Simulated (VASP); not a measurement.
Co, 2 atoms in the cell. It takes space group P-3m1 (No. 164, trigonal). The conventional cell has a = 2.536 Å, b = 2.536 Å, c = 4.143 Å, α = 90.00°, β = 90.00°, γ = 120.00°. Co (site symmetry 3m) has 12 Co at 2.47 to 2.60 Å within 3.3 Å. 

- Program: VASP 6.6.1
- Task: single point
- Functional: PBEsol
- Potentials or basis: VASP PAW PBE potentials, release 64 (Co)
- Cutoff: 520 eV
- k mesh: 12 × 12 × 7
- Occupations: fermi-dirac, width 0.05 eV
- Spin: collinear spin, ferromagnetic start
- Starting moments: [2.0, 2.0] μB
- Dipole correction: no
- Further INCAR settings: ALGO = Normal; EDIFF = 1e-06; NBANDS = 20

Potentials or basis: VASP PAW PBE potentials, release 64 (Co).

The run is started by

```bash
$ cat potpaw_PBE.64/Co/POTCAR > POTCAR
$ mpirun -np 1 vasp_std > vasp.out
```

Hardware: 1 thread of AMD EPYC 7R13 Processor (Zen 3), on a shared host.

Question: Estimate the wall time of this run.

Answer: Run time: 64 s on 1 thread of AMD EPYC 7R13 Processor (Zen 3) (shared host), peak memory 0.17 GiB. Counts: scf iterations 14, k points 112.
